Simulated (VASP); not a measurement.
# CaH4 (I4/mmm) in VASP: single point with r2SCAN

Aim: the single point of CaH4 with r2SCAN.

All numbers are computed with VASP 6.6.1; they aren't measurements. Logs are shortened: lines on timing, memory, paths and dates and some standing lists are left out, and cuts for length are marked.

**1. The cell of the first run**

The structure is tetragonal, space group I4/mmm (No. 139). The conventional cell has a = 3.357 Å, b = 3.357 Å, c = 5.493 Å, α = 90.00°, β = 90.00°, γ = 90.00°. Within 2.8 Å of Ca (site symmetry 4/mmm) lie 18 H at 2.08 to 2.47 Å. H (site symmetry -4m2) has 8 H at 1.82 to 2.37 Å and 4 Ca at 2.17 Å within 2.4 Å. Within 1.9 Å of H (site symmetry 4mm) lie 5 H at 1.33 to 1.82 Å.

**2. Single point, r2SCAN**

Input file POSCAR:

```
CaH4
1.0
   -1.6787031529      1.6787031529      2.7466243652
    1.6787031529     -1.6787031529      2.7466243652
    1.6787031529      1.6787031529     -2.7466243652
Ca H
1 4
Direct
    0.0000000000      0.0000000000      0.0000000000
    0.7500000000      0.2500000000      0.5000000000
    0.2500000000      0.7500000000      0.5000000000
    0.3786199025      0.3786199025      0.0000000000
    0.6213800975      0.6213800975      0.0000000000
```

Input file INCAR.step1:

```
SYSTEM = CaH4
ALGO = Normal
EDIFF = 1E-5
ENCUT = 550
GGA = PE
GGA_COMPAT = .False.
ISMEAR = 0
LASPH = .True.
LCHARG = .False.
LREAL = .False.
LWAVE = .True.
NBANDS = 15
NELM = 120
PREC = Accurate
SIGMA = 0.03
```

Input file INCAR.step2:

```
SYSTEM = CaH4
ALGO = Normal
EDIFF = 1E-6
ENCUT = 550
GGA_COMPAT = .False.
ISIF = 2
ISMEAR = 0
ISTART = 1
LASPH = .True.
LCHARG = .False.
LMIXTAU = .True.
LREAL = .False.
LWAVE = .False.
METAGGA = R2SCAN
NBANDS = 15
NELM = 120
PREC = Accurate
SIGMA = 0.03
```

Input file KPOINTS:

```
k-points
0
Gamma
  10 10 10
  0 0 0
```

Potentials or basis: VASP PAW PBE potentials, release 64 (Ca_sv, H).

The run is started by

```console
$ cat potpaw_PBE.64/Ca_sv/POTCAR potpaw_PBE.64/H/POTCAR > POTCAR
$ cp INCAR.step1 INCAR
$ mpirun -np 1 vasp_std > vasp.out
$ cp INCAR.step2 INCAR
$ mpirun -np 1 vasp_std > vasp.out
```

OUTCAR:

```text
SYSTEM = CaH4
   EDIFF = 1E-6
   ENCUT = 550
   ISIF = 2
   ISMEAR = 0
   ISTART = 1
   LASPH = .True.
   LREAL = .False.
   METAGGA = R2SCAN
   NELM = 120
   PREC = Accurate

 ion  position               nearest neighbor table
   1  0.000  0.000  0.000-
   2  0.750  0.250  0.500-
   3  0.250  0.750  0.500-
   4  0.379  0.379  0.000-
   5  0.621  0.621  0.000-

  LATTYP: Found a body centered tetragonal cell.
 ALAT       =     3.3574063058
 C/A-ratio  =     1.6361584599

  Lattice vectors:

 A1 = (  -1.6787031529,   1.6787031529,   2.7466243652)
 A2 = (   1.6787031529,  -1.6787031529,   2.7466243652)
 A3 = (   1.6787031529,   1.6787031529,  -2.7466243652)

Analysis of symmetry for initial positions (statically):
=====================================================================
 Subroutine PRICEL returns:
 Original cell was already a primitive cell.

 Routine SETGRP: Setting up the symmetry group for a
 body centered tetragonal supercell.

 Subroutine GETGRP returns: Found 16 space group operations
 (whereof 16 operations were pure point group operations)
 out of a pool of 16 trial point group operations.

The static configuration has the point symmetry D_4h.

Analysis of symmetry for dynamics (positions and initial velocities):
=====================================================================
 Subroutine PRICEL returns:
 Original cell was already a primitive cell.

 Routine SETGRP: Setting up the symmetry group for a
 body centered tetragonal supercell.

 Subroutine GETGRP returns: Found 16 space group operations
 (whereof 16 operations were pure point group operations)
 out of a pool of 16 trial point group operations.

The dynamic configuration has the point symmetry D_4h.

 Subroutine INISYM returns: Found 16 space group operations
 (whereof 16 operations are pure point group operations),
 and found     1 'primitive' translations

----------------------------------------------------------------------------------------

                                     Primitive cell

  volume of cell :      30.9604

  direct lattice vectors                    reciprocal lattice vectors
    -1.678703153  1.678703153  2.746624365     0.000000000  0.297848967  0.182041639
     1.678703153 -1.678703153  2.746624365     0.297848967  0.000000000  0.182041639
     1.678703153  1.678703153 -2.746624365     0.297848967  0.297848967  0.000000000

  length of vectors
     3.630431649  3.630431649  3.630431649     0.349074727  0.349074727  0.421222049

  position of ions in fractional coordinates (direct lattice)
     0.000000000  0.000000000  0.000000000
[... 96 lines left out ...]
   NUPDOWN=      -1.0000    fix difference up-down
   EMIN   =  10.00;   EMAX   =-10.00  energy-range for DOS
   EFERMI =   0.00;   METHOD = LEGACY
   ISMEAR =     0;   SIGMA  =   0.03  broadening in eV -4-tet -1-fermi 0-gaus
   EFERMI_NEDOS =   21; number of points for ismear=-14 and -15
   IALGO  =     38    algorithm
   IMIX   =      4    mixing-type and parameters
     AMIX     =   0.40;   BMIX     =  1.00
     AMIX_MAG =   1.60;   BMIX_MAG =  1.00
  volume/ion in A,a.u.               =       6.19        41.79
  Fermi-wavevector in a.u.,A,eV,Ry     =   1.256556  2.374546 21.482684  1.578933
  Thomas-Fermi vector in A             =   2.390258
   LORBIT       =      0    0 simple, 1 ext, 2 COOP (PROOUT), +10 PAW based schemes
   METAGGA = R2SCAN    functional components
   LHFCALC =     F    Hartree Fock is set to
   AEXX    =    0.0000 exact exchange contribution
   IVDW    =     0    specifies the selected vdW correction
   LEPSILON=     F    determine dielectric tensor
   LRPA    =     F    only Hartree local field effects (RPA)
 non-spin polarized calculation
 Gauss-broadening in eV      SIGMA  =   0.03
  energy-cutoff  :      550.00
  volume of cell :       30.96
 maximum number of plane-waves:       925
   NGX = 13   NGY = 13   NGZ = 13

 number of electron      14.0000000 magnetization

 Free energy of the ion-electron system (eV)
  ---------------------------------------------------
  ext. energy  EPLUGINS =         0.00000000
  ---------------------------------------------------
  free energy    TOTEN  =       -20.12648326 eV

  energy without entropy =      -20.12634353  energy(sigma->0) =      -20.12641340

 E-fermi :   3.6826     XC(G=0): -11.3031

 val. band max:        3.6585269135   @ k =  -0.2000   0.2000   0.1000
 cond. band min:       3.8476350620   @ k =   0.2000   0.0000   0.0000
 fundamental gap:      0.1891081485
 Fermi energy:         3.6826281360

 k-point     1 :       0.0000    0.0000    0.0000
  band No.  band energies     occupation
      1     -37.3699      2.00000
      2     -17.4405      2.00000
      3     -17.3457      2.00000
      4     -17.3457      2.00000
      5      -7.0692      2.00000
      6       3.9451      0.00000
      7       5.8127      0.00000
      8       6.0321      0.00000
      9       7.1545      0.00000
     10       7.5886      0.00000
     11       7.5886      0.00000
     12       8.8313      0.00000
     13      10.5099      0.00000
     14      16.7434      0.00000
[... 401 lines left out ...]
      2     -17.8565      2.00000
      3     -17.7051      2.00000
      4     -17.5497      2.00000
      5      -3.1319      2.00000
      6      -1.2343      2.00000
      7       0.5925      2.00000
      8       4.8081      0.00000
      9       9.1261      0.00000
     10      10.2190      0.00000
     11      12.0200      0.00000
     12      12.2472      0.00000
     13      12.7032      0.00000
     14      13.3159      0.00000
     15      17.7104      0.00000

 [... further k-points ...]
[... 5 lines left out ...]
  --------------------------------------------------------------------------------------
  -------------------------------------------------------------------------------------
  Total        2.9962746      2.9962746      3.8991021      0.0000000      0.0000000      0.0000000
  in kB      155.0547671    155.0547671    201.7753548      0.0000000      0.0000000      0.0000000
  external PRESSURE =     170.6282963 kB  Pullay stress =       0.0000000 kB

 VOLUME and BASIS-vectors are now :
 -----------------------------------------------------------------------------
  energy-cutoff  :      550.00
  volume of cell :       30.96
      direct lattice vectors                 reciprocal lattice vectors
    -1.678703153  1.678703153  2.746624365     0.000000000  0.297848967  0.182041639
     1.678703153 -1.678703153  2.746624365     0.297848967  0.000000000  0.182041639
     1.678703153  1.678703153 -2.746624365     0.297848967  0.297848967  0.000000000

 POSITION                                       TOTAL-FORCE (eV/Angst)
 -----------------------------------------------------------------------------------
      0.00000      0.00000      0.00000         0.000000      0.000000      0.000000
     -0.00000      1.67870      1.37331         0.000000      0.000000      0.000000
      1.67870     -0.00000      1.37331         0.000000      0.000000      0.000000
      0.00000      0.00000      2.07985        -0.000000     -0.000000      2.280645
      0.00000      0.00000      3.41340        -0.000000     -0.000000     -2.280645
 -----------------------------------------------------------------------------------
    total drift:                               -0.000000     -0.000000      0.000000

  FREE ENERGIE OF THE ION-ELECTRON SYSTEM (eV)
  ---------------------------------------------------
  free  energy   TOTEN  =       -20.1264832583 eV

  energy  without entropy=      -20.1263435323  energy(sigma->0) =      -20.12641340
```

Wall time 4.8 min (1 thread of Intel Xeon (Emerald Rapids), shared host); peak memory 0.2 GiB.

Results:

- Free energy: -20.1265 eV
- Pressure: 17.1 GPa
- Largest force: 2.281 eV/Å
- Band gap on the k mesh: zero (bands 7 and 8 overlap by 3.19 eV)

Forces on the atoms (eV/Å):
```
Ca   0.000  0.000  0.000
H    0.000  0.000  0.000
H    0.000  0.000  0.000
H    0.000  0.000  2.281
H    0.000  0.000 -2.281
```

Stress tensor (GPa, compression positive):
```
15.51  0.00  0.00
 0.00 15.51  0.00
 0.00  0.00 20.18
```

Caveat: the cell stands under pressure; the PAW data sets were made with another functional, which shifts forces and pressure a little.

The gap in the log of VASP goes by the Fermi energy; the results here count the filled bands.